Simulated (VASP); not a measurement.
# Bi2Se3 in VASP: single point with r2SCAN+rVV10

Aim: the single point of Bi2Se3 with r2SCAN+rVV10.

Everything below comes from runs of VASP 6.6.1. Logs are shortened: lines on timing, memory, paths and dates and some standing lists are left out, and cuts for length are marked.

## 1. The cell of the first run

The cell holds a slab with vacuum, 5 atoms: a = 4.101 Å, b = 4.101 Å, c = 26.870 Å, α = 90.00°, β = 90.00°, γ = 120.00°.

## 2. Single point, r2SCAN+rVV10

The input, POSCAR:

```
Bi2Se3
1.0
    4.1005346957      0.0000000000      0.0000000000
   -2.0502673478      3.5511672155      0.0000000000
    0.0000000000      0.0000000000     26.8700000000
Se Bi
3 2
Direct
    0.3333333333      0.6666666667      0.4568413058
    0.6666666667      0.3333333333      0.5882889140
    0.0000000000      0.0000000000      0.7194883484
    0.0000000000      0.0000000000      0.5157849121
    0.3333333333      0.6666666667      0.6610880585
```

The input, INCAR.step1:

```
SYSTEM = Bi2Se3
PREC     = Accurate       ! precision mode
ENCUT    = 440            ! plane-wave cutoff, eV
ISMEAR   = 0              ! smearing method
SIGMA    = 0.04           ! smearing width, eV
LREAL    = .False.        ! projectors in reciprocal space
LASPH    = .True.         ! aspherical terms in the spheres
NELM     = 120            ! most SCF steps
LDIPOL   = .True.       
IDIPOL   = 3            
DIPOL    = 0.5 0.5 0.588
NBANDS   = 32             ! bands
GGA      = PE             ! functional
ALGO     = Normal         ! electronic algorithm
EDIFF    = 1E-5           ! SCF threshold, eV
LWAVE    = .True.         ! write WAVECAR
LCHARG   = .False.        ! write CHGCAR
GGA_COMPAT= .False.      
NELMDL   = -8
```

The input, INCAR.step2:

```
SYSTEM = Bi2Se3
PREC     = Accurate       ! precision mode
ENCUT    = 440            ! plane-wave cutoff, eV
EDIFF    = 1E-6           ! SCF threshold, eV
ISMEAR   = 0              ! smearing method
SIGMA    = 0.04           ! smearing width, eV
LREAL    = .False.        ! projectors in reciprocal space
LASPH    = .True.         ! aspherical terms in the spheres
NELM     = 120            ! most SCF steps
ALGO     = Normal         ! electronic algorithm
ISIF     = 2              ! what is computed and relaxed
LWAVE    = .False.        ! write WAVECAR
LCHARG   = .True.         ! write CHGCAR
LDIPOL   = .True.       
IDIPOL   = 3            
DIPOL    = 0.5 0.5 0.588
METAGGA  = R2SCAN         ! meta-GGA
LMIXTAU  = .True.       
LUSE_VDW = .True.       
IVDW_NL  = 2            
BPARAM   = 11.95        
CPARAM   = 0.0093       
LELF     = .True.         ! ELF
LVHAR    = .True.       
LVACPOTAV= .True.       
NBANDS   = 32             ! bands
ISTART   = 1            
GGA_COMPAT= .False.
```

The input, KPOINTS:

```
regular mesh
0
Gamma
  12 12 1
  0 0 0
```

Potentials or basis: VASP PAW PBE potentials, release 64 (Se, Bi_d).

The run is started by

```console
$ cat potpaw_PBE.64/Se/POTCAR potpaw_PBE.64/Bi_d/POTCAR > POTCAR
$ cp INCAR.step1 INCAR
$ mpirun -np 1 vasp_std > vasp.out
$ cp INCAR.step2 INCAR
$ mpirun -np 1 vasp_std > vasp.out
```

OUTCAR:

```text
SYSTEM = Bi2Se3
   PREC = Accurate
   ENCUT = 440
   EDIFF = 1E-6
   ISMEAR = 0
   LREAL = .False.
   LASPH = .True.
   NELM = 120
   ISIF = 2
   METAGGA = R2SCAN
   IVDW_NL = 2
   BPARAM = 11.95
   ISTART = 1

 ion  position               nearest neighbor table
   1  0.333  0.667  0.457-   4 2.85   4 2.85   4 2.85
   2  0.667  0.333  0.588-   4 3.07   4 3.07   4 3.07   5 3.07   5 3.07   5 3.07
   3  0.000  0.000  0.719-   5 2.84   5 2.84   5 2.84
   4  0.000  0.000  0.516-   1 2.85   1 2.85   1 2.85   2 3.07   2 3.07   2 3.07
   5  0.333  0.667  0.661-   3 2.84   3 2.84   3 2.84   2 3.07   2 3.07   2 3.07

  LATTYP: Found a hexagonal cell.
 ALAT       =     4.1005346957
 C/A-ratio  =     6.5528039619

  Lattice vectors:

 A1 = (   4.1005346957,   0.0000000000,   0.0000000000)
 A2 = (  -2.0502673478,   3.5511672155,   0.0000000000)
 A3 = (   0.0000000000,   0.0000000000,  26.8700000000)

Analysis of symmetry for initial positions (statically):
=====================================================================
 Subroutine PRICEL returns:
 Original cell was already a primitive cell.

 Routine SETGRP: Setting up the symmetry group for a
 hexagonal supercell.

 Subroutine GETGRP returns: Found  6 space group operations
 (whereof  6 operations were pure point group operations)
 out of a pool of 24 trial point group operations.

The static configuration has the point symmetry C_3v.

Analysis of symmetry for dynamics (positions and initial velocities):
=====================================================================
 Subroutine PRICEL returns:
 Original cell was already a primitive cell.

 Routine SETGRP: Setting up the symmetry group for a
 hexagonal supercell.

 Subroutine GETGRP returns: Found  6 space group operations
 (whereof  6 operations were pure point group operations)
 out of a pool of 24 trial point group operations.

The dynamic configuration has the point symmetry C_3v.

 Subroutine INISYM returns: Found  6 space group operations
 (whereof  6 operations are pure point group operations),
 and found     1 'primitive' translations

----------------------------------------------------------------------------------------

                                     Primitive cell

  volume of cell :     391.2725

  direct lattice vectors                    reciprocal lattice vectors
     4.100534696  0.000000000  0.000000000     0.243870635  0.140798777  0.000000000
    -2.050267348  3.551167216  0.000000000     0.000000000  0.281597554  0.000000000
     0.000000000  0.000000000 26.870000000     0.000000000  0.000000000  0.037216226

  length of vectors
     4.100534696  4.100534696 26.870000000     0.281597554  0.281597554  0.037216226

  position of ions in fractional coordinates (direct lattice)
     0.333333333  0.666666667  0.456841306
     0.666666667  0.333333333  0.588288914
     0.000000000  0.000000000  0.719488348
     0.000000000  0.000000000  0.515784912
     0.333333333  0.666666667  0.661088058

  ion indices of the primitive-cell ions
   primitive index   ion index
                 1           1
                 2           2
                 3           3
                 4           4
                 5           5

----------------------------------------------------------------------------------------

 KPOINTS: regular mesh

Automatic generation of k-mesh.
 Grid dimensions read from file:
 generate k-points for:   12   12    1

 Generating k-lattice:

  Cartesian coordinates                     Fractional coordinates (reciprocal lattice)
     0.020322553  0.011733231  0.000000000     0.083333333  0.000000000  0.000000000
     0.000000000  0.023466463  0.000000000     0.000000000  0.083333333  0.000000000
     0.000000000  0.000000000  0.037216226     0.000000000  0.000000000  1.000000000

  Length of vectors
     0.023466463  0.023466463  0.037216226

  Shift w.r.t. Gamma in fractional coordinates (k-lattice)
     0.000000000  0.000000000  0.000000000

 Subroutine IBZKPT returns following result:
 ===========================================

 Found     19 irreducible k-points:

 Following reciprocal coordinates:
            Coordinates               Weight
  0.000000  0.000000  0.000000      1.000000
  0.083333  0.000000  0.000000      6.000000
  0.166667  0.000000  0.000000      6.000000
  0.250000  0.000000  0.000000      6.000000
  0.333333  0.000000  0.000000      6.000000
  0.416667  0.000000  0.000000      6.000000
[... 11 lines left out ...]
  0.333333  0.250000  0.000000     12.000000
  0.333333  0.333333  0.000000      2.000000
   k-points           NKPTS =     19   k-points in BZ     NKDIM =     19   number of bands    NBANDS=     32
   number of dos      NEDOS =    301   number of ions     NIONS =      5
   total plane-waves  NPLWV = 150528
   dimension x,y,z NGX =    28 NGY =   28 NGZ =  192
   dimension x,y,z NGXF=    56 NGYF=   56 NGZF=  384
   ions per type =               3   2
   NGX,Y,Z   is equivalent  to a cutoff of  11.35, 11.35, 11.88 a.u.
   NGXF,Y,Z  is equivalent  to a cutoff of  22.70, 22.70, 23.76 a.u.
 SYSTEM =  Bi2Se3
   PREC   = accura    normal or accurate (medium, high low for compatibility)
   ISTART =      1    job   : 0-new  1-cont  2-samecut
   ICHARG =      0    charge: 1-file 2-atom 10-const
   ISPIN  =      1    spin polarized calculation?
   LNONCOLLINEAR =      F non collinear calculations
   LSORBIT =      F    spin-orbit coupling
   LASPH  =      T    aspherical Exc in radial PAW
   ENCUT  =  440.0 eV  32.34 Ry    5.69 a.u.   7.01  7.01 45.96*2*pi/ulx,y,z
   NELM   =    120;   NELMIN=  2; NELMDL=  0     # of ELM steps
   EDIFF  = 0.1E-05   stopping-criterion for ELM
   LREAL  =      F    real-space projection
   EDIFFG = 0.1E-04   stopping-criterion for IOM
   NSW    =      0    number of steps for IOM
   IBRION =     -1    ionic relax: 0-MD 1-quasi-New 2-CG
   NFREE  =      0    steps in history (QN), initial steepest desc. (CG)
   ISIF   =      2    stress and relaxation
   ISYM   =      2    0-nonsym 1-usesym 2-fastsym
   POTIM  = 0.5000    time-step for ionic-motion
   TEBEG  =    0.0;   TEEND  =   0.0 temperature during run
   PSTRESS=    0.0 pullay stress
   NELECT =      48.0000    total number of electrons
   NUPDOWN=      -1.0000    fix difference up-down
   EMIN   =  10.00;   EMAX   =-10.00  energy-range for DOS
   EFERMI =   0.00;   METHOD = LEGACY
   ISMEAR =     0;   SIGMA  =   0.04  broadening in eV -4-tet -1-fermi 0-gaus
   EFERMI_NEDOS =   21; number of points for ismear=-14 and -15
   IALGO  =     38    algorithm
   IMIX   =      4    mixing-type and parameters
     AMIX     =   0.40;   BMIX     =  1.00
     AMIX_MAG =   1.60;   BMIX_MAG =  1.00
  volume/ion in A,a.u.               =      78.25       528.09
  Fermi-wavevector in a.u.,A,eV,Ry     =   0.813446  1.537190  9.002902  0.661695
  Thomas-Fermi vector in A             =   1.923173
   LORBIT       =      0    0 simple, 1 ext, 2 COOP (PROOUT), +10 PAW based schemes
   METAGGA = R2SCAN    functional components
   LHFCALC =     F    Hartree Fock is set to
   AEXX    =    0.0000 exact exchange contribution
   IVDW_NL    =     2    kernel type
   BPARAM     =11.9500
   IVDW    =     0    specifies the selected vdW correction
   LEPSILON=     F    determine dielectric tensor
   LRPA    =     F    only Hartree local field effects (RPA)
 non-spin polarized calculation
 Gauss-broadening in eV      SIGMA  =   0.04
  energy-cutoff  :      440.00
  volume of cell :      391.27
 maximum number of plane-waves:      8247
 NGX is ok and might be reduce to    28
   NGX = 13   NGY = 13   NGZ = 91

 number of electron      48.0000005 magnetization

 dipolmoment           0.000000      0.000000     -0.002834 electrons x Angstroem

 Free energy of the ion-electron system (eV)
  ---------------------------------------------------
  ext. energy  EPLUGINS =         0.00000000
  ---------------------------------------------------
  free energy    TOTEN  =      -160.56733577 eV

  energy without entropy =     -160.56733577  energy(sigma->0) =     -160.56733577

 E-fermi :  -2.2380     XC(G=0):  -3.9287

 val. band max:       -2.4263293729   @ k =   0.1667   0.0833   0.0000
 cond. band min:      -1.1409174162   @ k =   0.0000   0.0000   0.0000
 fundamental gap:      1.2854119566
 Fermi energy:        -2.2379954604

 k-point     1 :       0.0000    0.0000    0.0000
  band No.  band energies     occupation
      1     -25.7196      2.00000
      2     -25.7196      2.00000
      3     -25.6994      2.00000
      4     -25.6971      2.00000
      5     -25.6971      2.00000
      6     -25.6893      2.00000
[... 24 lines left out ...]
     31       3.6028      0.00000
     32       3.6752      0.00000

 k-point     2 :       0.0833    0.0000    0.0000
  band No.  band energies     occupation
      1     -25.7207      2.00000
      2     -25.7177      2.00000
      3     -25.6983      2.00000
      4     -25.6980      2.00000
      5     -25.6951      2.00000
      6     -25.6905      2.00000
[... 24 lines left out ...]
     31       3.7060      0.00000
     32       3.7481      0.00000

 k-point     3 :       0.1667    0.0000    0.0000
  band No.  band energies     occupation
      1     -25.7242      2.00000
      2     -25.7126      2.00000
      3     -25.7014      2.00000
      4     -25.6956      2.00000
      5     -25.6927      2.00000
      6     -25.6903      2.00000
[... 24 lines left out ...]
     31       3.7731      0.00000
     32       3.9537      0.00000

 k-point     4 :       0.2500    0.0000    0.0000
  band No.  band energies     occupation
      1     -25.7297      2.00000
      2     -25.7067      2.00000
      3     -25.7067      2.00000
      4     -25.6983      2.00000
      5     -25.6888      2.00000
      6     -25.6888      2.00000
[... 479 lines left out ...]
     31       4.4527      0.00000
     32       4.4929      0.00000

 k-point    18 :       0.3333    0.2500    0.0000
  band No.  band energies     occupation
      1     -25.7302      2.00000
      2     -25.7125      2.00000
      3     -25.7059      2.00000
      4     -25.6966      2.00000
      5     -25.6888      2.00000
      6     -25.6870      2.00000
[... 24 lines left out ...]
     31       4.3324      0.00000
     32       5.4332      0.00000

 k-point    19 :       0.3333    0.3333    0.0000
  band No.  band energies     occupation
      1     -25.7272      2.00000
      2     -25.7152      2.00000
      3     -25.7036      2.00000
      4     -25.6925      2.00000
      5     -25.6918      2.00000
      6     -25.6895      2.00000
[... 24 lines left out ...]
     31       5.4214      0.00000
     32       5.4530      0.00000

------------------------ aborting loop because EDIFF is reached ----------------------------------------

 vacuum level on the upper side and lower side of the slab       (xc-potential included)         0.011         0.037

  FORCE on cell =-STRESS in cart. coord.  units (eV):
  Direction    XX          YY          ZZ          XY          YZ          ZX
  --------------------------------------------------------------------------------------
  -------------------------------------------------------------------------------------
  Total        0.7135746      0.7135746      0.0793516      0.0000000      0.0000000      0.0000000
  in kB        2.9219358      2.9219358      0.3249277      0.0000000      0.0000000      0.0000000
  external PRESSURE =       2.0562664 kB  Pullay stress =       0.0000000 kB

 VOLUME and BASIS-vectors are now :
 -----------------------------------------------------------------------------
  energy-cutoff  :      440.00
  volume of cell :      391.27
      direct lattice vectors                 reciprocal lattice vectors
     4.100534696  0.000000000  0.000000000     0.243870635  0.140798777  0.000000000
    -2.050267348  3.551167216  0.000000000     0.000000000  0.281597554  0.000000000
     0.000000000  0.000000000 26.870000000     0.000000000  0.000000000  0.037216226

 POSITION                                       TOTAL-FORCE (eV/Angst)
 -----------------------------------------------------------------------------------
     -0.00000      2.36744     12.27533        -0.000000     -0.000000      0.056756
      2.05027      1.18372     15.80732        -0.000000      0.000000      0.023168
      0.00000      0.00000     19.33265         0.000000     -0.000000      0.042240
      0.00000      0.00000     13.85914         0.000000     -0.000000     -0.101785
     -0.00000      2.36744     17.76344         0.000000     -0.000000     -0.020379
 -----------------------------------------------------------------------------------
    total drift:                               -0.000000     -0.000001     -0.000251

  FREE ENERGIE OF THE ION-ELECTRON SYSTEM (eV)
  ---------------------------------------------------
  free  energy   TOTEN  =      -160.5673357660 eV

  energy  without entropy=     -160.5673357660  energy(sigma->0) =     -160.56733577

 vacuum level on the upper side and lower side of the slab         3.739         3.775
```

It took 42 min on 1 thread of Oxide Virtual Turin-like, shared host; peak memory 0.99 GiB.

Results:

| Property | Result |
| --- | --- |
| Free energy | -160.5673 eV |
| Largest force | 0.102 eV/Å |
| Band gap on the k mesh | 1.29 eV (least direct gap 1.59 eV) |
| Ionisation potential of the upper face | 6.17 eV |

Forces on the atoms (eV/Å):
```
Se   0.000  0.000  0.057
Se   0.000  0.000  0.023
Se   0.000  0.000  0.042
Bi   0.000  0.000 -0.102
Bi   0.000  0.000 -0.020
```

Caveat: the PAW data sets were made with another functional, which shifts forces and pressure a little; spin-orbit coupling is left out, which moves the levels of the heavy elements.
